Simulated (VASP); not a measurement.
# TmTaSe4 (P4/mmm) in VASP: notebook

Runs on TmTaSe4. Level: PBE. Tasks: relaxation of cell and atoms, single point.

Everything below comes from runs of VASP 6.6.1. Logs are shortened: lines on timing, memory, paths and dates and some standing lists are left out, and cuts for length are marked.

## 1. The cell of the first run

The structure is tetragonal, space group P4/mmm (No. 123). The conventional cell has a = 4.629 Å, b = 4.629 Å, c = 6.620 Å, α = 90.00°, β = 90.00°, γ = 90.00°. Tm (site symmetry 4/mmm) has 8 Se at 2.91 Å within 3.8 Å. Ta (site symmetry 4/mmm) has 8 Se at 2.78 Å within 3.7 Å. Within 3.7 Å of Se (site symmetry 2mm) lie 2 Ta at 2.78 Å and 2 Tm at 2.91 Å and 6 Se at 3.09 to 3.53 Å.

The cell was generated, and may not be a known phase.

## 2. Relaxation of cell and atoms, PBE, collinear spin

Contents of INCAR:

```
PREC = Accurate
ENCUT = 500
EDIFF = 1E-7
ISMEAR = 0
SIGMA = 0.1
LREAL = False
LASPH = True
NELM = 200
ALGO = Normal
ISIF = 3
LWAVE = False
LCHARG = False
ISPIN = 2
MAGMOM = 0 0.42 0 0 0 0
LORBIT = 11
LMAXMIX = 6
GGA = PE
IBRION = 2
NSW = 100
EDIFFG = -0.01
GGA_COMPAT = False
NELMIN = 4
KPAR = 4
```

Contents of KPOINTS:

```
Automatic mesh
0
Gamma
  8 8 6
```

Contents of POSCAR:

```
TmTaSe4
1.0
    4.6285038187      0.0000000000      0.0000000000
    0.0000000000      4.6285038187      0.0000000000
    0.0000000000      0.0000000000      6.6204695499
Tm Ta Se
1 1 4
Direct
    0.0000000000      0.0000000000      0.0000000000
    0.5000000000      0.5000000000      0.5000000000
    0.5000000000      0.0000000000      0.7332945682
    0.0000000000      0.5000000000      0.2667054318
    0.5000000000      0.0000000000      0.2667054318
    0.0000000000      0.5000000000      0.7332945682
```

Potentials or basis: VASP PAW PBE potentials, release 64 (Tm_3, Ta_pv, Se), 4f in core.

Launch:

```console
> cat potpaw_PBE.64/Tm_3/POTCAR potpaw_PBE.64/Ta_pv/POTCAR potpaw_PBE.64/Se/POTCAR > POTCAR
> mpirun -np 4 vasp_std > vasp.out
```

OUTCAR:

```text
PREC = Accurate
   ENCUT = 500
   EDIFF = 1E-7
   ISMEAR = 0
   LREAL = False
   LASPH = True
   NELM = 200
   ISIF = 3
   ISPIN = 2
   LORBIT = 11
   GGA = PE
   IBRION = 2
   NSW = 100
   EDIFFG = -0.01
   NELMIN = 4

 ion  position               nearest neighbor table
   1  0.000  0.000  0.000-   3 2.91   4 2.91   5 2.91   6 2.91   4 2.91   6 2.91   3 2.91   5 2.91

   2  0.500  0.500  0.500-   3 2.78   4 2.78   5 2.78   6 2.78   3 2.78   5 2.78   4 2.78   6 2.78

   3  0.500  0.000  0.733-   2 2.78   2 2.78   1 2.91   1 2.91
   4  0.000  0.500  0.267-   2 2.78   2 2.78   1 2.91   1 2.91
   5  0.500  0.000  0.267-   2 2.78   2 2.78   1 2.91   1 2.91
   6  0.000  0.500  0.733-   2 2.78   2 2.78   1 2.91   1 2.91

  LATTYP: Found a simple tetragonal cell.
 ALAT       =     4.6285038187
 C/A-ratio  =     1.4303692531

  Lattice vectors:

 A1 = (   4.6285038187,   0.0000000000,   0.0000000000)
 A2 = (   0.0000000000,   4.6285038187,   0.0000000000)
 A3 = (   0.0000000000,   0.0000000000,   6.6204695499)

Analysis of symmetry for initial positions (statically):
=====================================================================
 Subroutine PRICEL returns:
 Original cell was already a primitive cell.

 Routine SETGRP: Setting up the symmetry group for a
 simple tetragonal supercell.

 Subroutine GETGRP returns: Found 16 space group operations
 (whereof 16 operations were pure point group operations)
 out of a pool of 16 trial point group operations.

The static configuration has the point symmetry D_4h.

Analysis of symmetry for dynamics (positions and initial velocities):
=====================================================================
 Subroutine PRICEL returns:
 Original cell was already a primitive cell.

 Routine SETGRP: Setting up the symmetry group for a
 simple tetragonal supercell.

 Subroutine GETGRP returns: Found 16 space group operations
 (whereof 16 operations were pure point group operations)
 out of a pool of 16 trial point group operations.

The dynamic configuration has the point symmetry D_4h.

Analysis of structural, dynamic, and magnetic symmetry:
=====================================================================
 Subroutine PRICEL returns:
 Original cell was already a primitive cell.

 Routine SETGRP: Setting up the symmetry group for a
 simple tetragonal supercell.

 Subroutine GETGRP returns: Found 16 space group operations
 (whereof 16 operations were pure point group operations)
[... 127 lines left out ...]
   IALGO  =     38    algorithm
   IMIX   =      4    mixing-type and parameters
     AMIX     =   0.40;   BMIX     =  1.00
     AMIX_MAG =   1.60;   BMIX_MAG =  1.00
  volume/ion in A,a.u.               =      23.64       159.52
  Fermi-wavevector in a.u.,A,eV,Ry     =   1.108245  2.094279 16.710765  1.228207
  Thomas-Fermi vector in A             =   2.244769
   LORBIT       =     11    0 simple, 1 ext, 2 COOP (PROOUT), +10 PAW based schemes
   GGA     = PE    functional components
   LHFCALC =     F    Hartree Fock is set to
   AEXX    =    0.0000 exact exchange contribution
   IVDW    =     0    specifies the selected vdW correction
   LEPSILON=     F    determine dielectric tensor
   LRPA    =     F    only Hartree local field effects (RPA)
 conjugate gradient relaxation of ions
 spin polarized calculation
 Gauss-broadening in eV      SIGMA  =   0.10
  energy-cutoff  :      500.00
  volume of cell :      141.83
 maximum number of plane-waves:      3640
 NGX is ok and might be reduce to    36

--------------------------------------- Ionic step        1  -------------------------------------------

 number of electron      44.0000007 magnetization       0.0002223

 number of electron      44.0000007 magnetization      -0.0001364

 Free energy of the ion-electron system (eV)
  ---------------------------------------------------
  ext. energy  EPLUGINS =         0.00000000
  ---------------------------------------------------
  free energy    TOTEN  =       -34.96202199 eV

  energy without entropy =      -34.93607786  energy(sigma->0) =      -34.94904993

------------------------ aborting loop because EDIFF is reached ----------------------------------------

  FORCE on cell =-STRESS in cart. coord.  units (eV):
  Direction    XX          YY          ZZ          XY          YZ          ZX
  --------------------------------------------------------------------------------------
  -------------------------------------------------------------------------------------
  Total       -0.0030893     -0.0030893      0.9465680      0.0000000      0.0000000      0.0000000
  in kB       -0.0348980     -0.0348980     10.6928222      0.0000000      0.0000000      0.0000000
  external PRESSURE =       3.5410087 kB  Pullay stress =       0.0000000 kB
[... 239 lines left out ...]
 number of electron      44.0000005 magnetization      -0.0004036

 number of electron      44.0000005 magnetization       0.0001193

 Free energy of the ion-electron system (eV)
  ---------------------------------------------------
  ext. energy  EPLUGINS =         0.00000000
  ---------------------------------------------------
  free energy    TOTEN  =       -34.96638647 eV

  energy without entropy =      -34.94145070  energy(sigma->0) =      -34.95391858

 E-fermi :   4.1903     XC(G=0):  -9.9235

 val. band max:        4.1847108995   @ k =   0.1250   0.0000   0.1667
 cond. band min:       4.1930456362   @ k =   0.5000   0.1250   0.1667
 fundamental gap:      0.0083347367
 Fermi energy:         4.1902504364

 spin component 1

 k-point     1 :       0.0000    0.0000    0.0000
  band No.  band energies     occupation
      1     -31.6961      1.00000
      2     -31.6961      1.00000
      3     -31.6105      1.00000
      4     -21.4220      1.00000
      5     -21.4220      1.00000
      6     -21.4096      1.00000
[... 685 lines left out ...]
     25       6.1983      0.00000
     26       6.2671      0.00000

 [... further k-points ...]

 spin component 2

 k-point     1 :       0.0000    0.0000    0.0000
  band No.  band energies     occupation
      1     -31.6961      1.00000
      2     -31.6961      1.00000
      3     -31.6104      1.00000
      4     -21.4220      1.00000
      5     -21.4220      1.00000
      6     -21.4096      1.00000
[... 720 lines left out ...]
  FREE ENERGIE OF THE ION-ELECTRON SYSTEM (eV)
  ---------------------------------------------------
  free  energy   TOTEN  =       -34.9663864654 eV

  energy  without entropy=      -34.9414507012  energy(sigma->0) =      -34.95391858

 reached required accuracy - stopping structural energy minimisation

 total charge

# of ion       s       p       d       tot
------------------------------------------
    1        0.368   6.724   1.080   8.171
    2        0.277   6.112   2.112   8.501
    3        1.467   2.367   0.036   3.870
    4        1.467   2.367   0.036   3.870
    5        1.467   2.367   0.036   3.870
    6        1.467   2.367   0.036   3.870
--------------------------------------------------
tot          6.514  22.304   3.334  32.153

 magnetization (x)

# of ion       s       p       d       tot
------------------------------------------
    1        0.000  -0.000  -0.000  -0.000
    2        0.000   0.000   0.000   0.000
    3        0.000   0.000   0.000   0.000
    4        0.000   0.000   0.000   0.000
    5        0.000   0.000   0.000   0.000
    6        0.000   0.000   0.000   0.000
--------------------------------------------------
tot          0.000   0.000   0.000   0.000
```

CONTCAR:

```text
TmTaSe4
   1.00000000000000
     4.6184319566797827   -0.0000000000000000    0.0000000000000000
     0.0000000000000000    4.6184319566797827   -0.0000000000000000
     0.0000000000000000   -0.0000000000000000    6.6788139094908603
  Tm              Ta              Se
     1     1     4
Direct
     0.0000000000000000    0.0000000000000000    0.0000000000000000
     0.5000000000000000    0.5000000000000000    0.5000000000000000
     0.5000000000000000    1.0000000000000000    0.7326950257759807
     0.0000000000000000    0.5000000000000000    0.2673049742240194
     0.5000000000000000    0.0000000000000000    0.2673049742240194
     1.0000000000000000    0.5000000000000000    0.7326950257759807

  0.00000000E+00  0.00000000E+00  0.00000000E+00
  0.00000000E+00  0.00000000E+00  0.00000000E+00
  0.00000000E+00  0.00000000E+00  0.00000000E+00
  0.00000000E+00  0.00000000E+00  0.00000000E+00
  0.00000000E+00  0.00000000E+00  0.00000000E+00
  0.00000000E+00  0.00000000E+00  0.00000000E+00
```

Wall time 6.7 min (4 MPI ranks of Intel Xeon 6975P-C (Granite Rapids), shared host); peak memory 0.54 GiB.

Results:

```yaml
Free_energy: -34.9664 eV
Relaxed_volume: 23.74 Å³/atom
Relaxed_cell: a = 4.618 Å, b = 4.618 Å, c = 6.679 Å, α = 90.00°, β = 90.00°, γ = 90.00°
Space_group_after_relaxing_to_0.1_Å: P4/mmm (No. 123)
Energy_gained_by_relaxing: 0.7 meV/atom
Ionic_steps: 7
Pressure_after_relaxing: 0.0 GPa
Band_gap_on_the_k_mesh: zero (filled and empty bands overlap)
Net_moment: 0.00 μB per cell
Valence_electrons_inside_the_program's_atomic_spheres: Tm 8.17; Ta 8.50; Se 3.87
```

The path:
```csv
step,energy change (eV),largest force (eV/Å),pressure (GPa),volume (Å³)
1,0.0000,0.0006,0.35,141.83
2,-0.0034,0.0361,-0.27,142.90
3,-0.0034,0.0338,-0.23,142.83
4,-0.0042,0.0267,0.04,142.39
5,-0.0042,0.0273,0.02,142.43
6,-0.0043,0.0117,0.01,142.45
7,-0.0044,0.0001,0.01,142.46
```

Final structure:
```yaml
crystal:
  lattice:
    - [4.61843, 0.00000, 0.00000]
    - [0.00000, 4.61843, 0.00000]
    - [0.00000, 0.00000, 6.67881]
  atoms:
    - { symbol: Tm, position: [0.00000, 0.00000, 0.00000] }
    - { symbol: Ta, position: [0.50000, 0.50000, 0.50000] }
    - { symbol: Se, position: [0.50000, 0.00000, 0.73270] }
    - { symbol: Se, position: [0.00000, 0.50000, 0.26730] }
    - { symbol: Se, position: [0.50000, 0.00000, 0.26730] }
    - { symbol: Se, position: [0.00000, 0.50000, 0.73270] }
```

Caveat: the magnetic or orbital state may not be the lowest; spin-orbit coupling is left out, which moves the levels of the heavy elements; the 4f electrons are frozen in the core, so they carry no moment and show no levels.

## 3. Single point, PBE, collinear spin

This run uses another cell than the first one, of 23.72 Å³/atom.

Contents of INCAR:

```
PREC     = Accurate       # precision mode
ENCUT    = 500            # plane-wave cutoff, eV
EDIFF    = 1E-6           # SCF threshold, eV
ISMEAR   = 0              # smearing method
SIGMA    = 0.1            # smearing width, eV
LREAL    = F              # projectors in reciprocal space
LASPH    = T              # aspherical terms in the spheres
NELM     = 200            # most SCF steps
ALGO     = Normal         # electronic algorithm
ISIF     = 2              # what is computed and relaxed
LWAVE    = F              # write WAVECAR
LCHARG   = F              # write CHGCAR
ISPIN    = 2              # spin polarisation
MAGMOM   = 0 0.42 0 0 0 0 # initial moments
LORBIT   = 11             # projections on sites
LMAXMIX  = 6              # l up to which the mixer works
GGA      = PE             # functional
NBANDS   = 35             # bands
GGA_COMPAT= F
```

KPOINTS is that of step 2.

Contents of POSCAR:

```
TmTaSe4
1.0
    4.6207404370      0.0000000000      0.0000000000
    0.0000000000      4.6207404370      0.0000000000
    0.0000000000      0.0000000000      6.6652698897
Tm Ta Se
1 1 4
Direct
    0.0000000000      0.0000000000      0.0000000000
    0.5000000000      0.5000000000      0.5000000000
    0.5000000000      0.0000000000      0.7327445354
    0.0000000000      0.5000000000      0.2672554646
    0.5000000000      0.0000000000      0.2672554646
    0.0000000000      0.5000000000      0.7327445354
```

Potentials or basis: VASP PAW PBE potentials, release 64 (Tm_3, Ta_pv, Se), 4f in core.

Launch:

```console
> cat potpaw_PBE.64/Tm_3/POTCAR potpaw_PBE.64/Ta_pv/POTCAR potpaw_PBE.64/Se/POTCAR > POTCAR
> mpirun -np 1 vasp_std > vasp.out
```

OUTCAR:

```text
PREC = Accurate
   ENCUT = 500
   EDIFF = 1E-6
   ISMEAR = 0
   LREAL = F
   LASPH = T
   NELM = 200
   ISIF = 2
   ISPIN = 2
   LORBIT = 11
   GGA = PE

 ion  position               nearest neighbor table
   1  0.000  0.000  0.000-   3 2.92   4 2.92   5 2.92   6 2.92   4 2.92   6 2.92   3 2.92   5 2.92

   2  0.500  0.500  0.500-   3 2.78   4 2.78   5 2.78   6 2.78   3 2.78   5 2.78   4 2.78   6 2.78

   3  0.500  0.000  0.733-   2 2.78   2 2.78   1 2.92   1 2.92
   4  0.000  0.500  0.267-   2 2.78   2 2.78   1 2.92   1 2.92
   5  0.500  0.000  0.267-   2 2.78   2 2.78   1 2.92   1 2.92
   6  0.000  0.500  0.733-   2 2.78   2 2.78   1 2.92   1 2.92

  LATTYP: Found a simple tetragonal cell.
 ALAT       =     4.6207404370
 C/A-ratio  =     1.4424679292

  Lattice vectors:

 A1 = (   4.6207404370,   0.0000000000,   0.0000000000)
 A2 = (   0.0000000000,   4.6207404370,   0.0000000000)
 A3 = (   0.0000000000,   0.0000000000,   6.6652698897)

Analysis of symmetry for initial positions (statically):
[... 1997 lines left out ...]
  Total        0.0031487      0.0031487      0.2556537      0.0000000      0.0000000      0.0000000
  in kB        0.0354484      0.0354484      2.8782052      0.0000000      0.0000000      0.0000000
  external PRESSURE =       0.9830340 kB  Pullay stress =       0.0000000 kB

 VOLUME and BASIS-vectors are now :
 -----------------------------------------------------------------------------
  energy-cutoff  :      500.00
  volume of cell :      142.31
      direct lattice vectors                 reciprocal lattice vectors
     4.620740437  0.000000000  0.000000000     0.216415532  0.000000000  0.000000000
     0.000000000  4.620740437  0.000000000     0.000000000  0.216415532  0.000000000
     0.000000000  0.000000000  6.665269890     0.000000000  0.000000000  0.150031434

 POSITION                                       TOTAL-FORCE (eV/Angst)
 -----------------------------------------------------------------------------------
      0.00000      0.00000      0.00000         0.000000      0.000000     -0.000000
      2.31037      2.31037      3.33263         0.000000      0.000000     -0.000000
      2.31037      0.00000      4.88394         0.000000     -0.000000      0.007051
      0.00000      2.31037      1.78133        -0.000000      0.000000     -0.007051
      2.31037      0.00000      1.78133         0.000000      0.000000     -0.007051
      0.00000      2.31037      4.88394         0.000000      0.000000      0.007051
 -----------------------------------------------------------------------------------
    total drift:                                0.000000      0.000000      0.000000

  FREE ENERGIE OF THE ION-ELECTRON SYSTEM (eV)
  ---------------------------------------------------
  free  energy   TOTEN  =       -34.9661582521 eV

  energy  without entropy=      -34.9410186211  energy(sigma->0) =      -34.95358844

 total charge

# of ion       s       p       d       tot
------------------------------------------
    1        0.368   6.726   1.082   8.176
    2        0.277   6.112   2.112   8.502
    3        1.467   2.368   0.036   3.871
    4        1.467   2.368   0.036   3.871
    5        1.467   2.368   0.036   3.871
    6        1.467   2.368   0.036   3.871
--------------------------------------------------
tot          6.515  22.309   3.338  32.161

 magnetization (x)

# of ion       s       p       d       tot
------------------------------------------
    1        0.000  -0.000   0.000   0.000
    2        0.000   0.000   0.000   0.000
    3        0.000  -0.000   0.000   0.000
    4        0.000  -0.000   0.000   0.000
    5        0.000  -0.000   0.000   0.000
    6        0.000  -0.000   0.000   0.000
--------------------------------------------------
tot          0.000  -0.000   0.000   0.000
```

OSZICAR:

```text
N       E                     dE             d eps       ncg     rms          rms(c)
DAV:   1     0.334587952334E+03    0.33459E+03   -0.18259E+04  8808   0.110E+03
DAV:   2     0.161024573462E+01   -0.33298E+03   -0.31469E+03  8776   0.320E+02
DAV:   3    -0.364238756698E+02   -0.38034E+02   -0.35304E+02 12152   0.859E+01
[... 11 lines left out ...]
DAV:  15    -0.349661381450E+02   -0.48563E-04   -0.14147E-04  9510   0.488E-02    0.234E-02
DAV:  16    -0.349661519982E+02   -0.13853E-04   -0.39042E-05 10283   0.263E-02    0.835E-03
DAV:  17    -0.349661563384E+02   -0.43402E-05   -0.61263E-06  9191   0.101E-02    0.747E-03
DAV:  18    -0.349661578507E+02   -0.15124E-05   -0.42585E-06  8971   0.807E-03    0.260E-03
DAV:  19    -0.349661582521E+02   -0.40137E-06   -0.75374E-07  7609   0.366E-03
   1 F= -.34966158E+02 E0= -.34953588E+02  d E =-.251396E-01  mag=    -0.0000
```

stdout:

```text
POSCAR found type information on POSCAR TmTaSe
 POSCAR found :  3 types and       6 ions
 scaLAPACK will be used
 LDA part: xc-table for (Slater+PW92), standard interpolation
 POSCAR, INCAR and KPOINTS ok, starting setup
 FFT: planning ... GRIDC
 FFT: planning ... GRID_SOFT
 FFT: planning ... GRID
 WAVECAR not read
 entering main loop
```

Wall time 10 min (1 thread of Intel Xeon Platinum 8488C (Sapphire Rapids), shared host); peak memory 0.6 GiB.

What came out:

- Free energy: -34.9662 eV
- Pressure: 0.1 GPa
- Largest force: 0.007 eV/Å
- Band gap on the k mesh: zero (filled and empty bands overlap)
- Net moment: 0.00 μB per cell
- Valence electrons inside the program's atomic spheres: Tm 8.18; Ta 8.50; Se 3.87

Forces in eV/Å, atoms in the order of the input:
```
Tm   0.000  0.000  0.000
Ta   0.000  0.000  0.000
Se   0.000  0.000  0.007
Se   0.000  0.000 -0.007
Se   0.000  0.000 -0.007
Se   0.000  0.000  0.007
```

Levels at points of the mesh, in eV from the Fermi level:
Spin up:
| k point | band 19 | band 20 | band 21 | band 22 | band 23 | band 24 | band 25 | band 26 |
| --- | --- | --- | --- | --- | --- | --- | --- | --- |
| (0.00, 0.00, 0.00) | -0.60 | -0.52 | -0.42 | -0.42 | -0.25 | 0.73 | 1.08 | 2.24 |
| (0.50, 0.00, 0.00) | -2.31 | -1.98 | -1.13 | -0.64 | -0.15 | 0.96 | 2.12 | 2.51 |
| (0.50, 0.50, 0.00) | -1.65 | -0.51 | -0.47 | -0.12 | 0.75 | 0.99 | 1.32 | 2.18 |
| (0.00, 0.00, 0.50) | -0.71 | -0.71 | -0.67 | -0.67 | -0.21 | -0.16 | 1.80 | 2.54 |
| (0.50, 0.00, 0.50) | -2.69 | -2.57 | -2.10 | -2.02 | -0.08 | 0.44 | 1.38 | 1.63 |
| (0.50, 0.50, 0.50) | -2.29 | -0.29 | -0.11 | 0.56 | 0.57 | 0.78 | 1.80 | 1.80 |
Spin down:
```csv
k point,band 18,band 19,band 20,band 21,band 22,band 23,band 24,band 25,band 26,band 27
"(0.00, 0.00, 0.00)",-1.36,-0.60,-0.52,-0.42,-0.42,-0.25,0.73,1.08,2.24,2.72
"(0.50, 0.00, 0.00)",-2.90,-2.31,-1.98,-1.13,-0.64,-0.15,0.96,2.12,2.51,2.57
"(0.50, 0.50, 0.00)",-1.65,-1.65,-0.51,-0.47,-0.12,0.75,0.99,1.32,2.18,2.18
"(0.00, 0.00, 0.50)",-2.01,-0.71,-0.71,-0.67,-0.67,-0.21,-0.16,1.80,2.54,3.02
"(0.50, 0.00, 0.50)",-2.84,-2.69,-2.57,-2.10,-2.02,-0.08,0.44,1.38,1.63,2.69
"(0.50, 0.50, 0.50)",-2.60,-2.29,-0.29,-0.11,0.56,0.57,0.78,1.80,1.80,2.31
```

Caveat: the magnetic or orbital state may not be the lowest; spin-orbit coupling is left out, which moves the levels of the heavy elements; the 4f electrons are frozen in the core, so they carry no moment and show no levels.
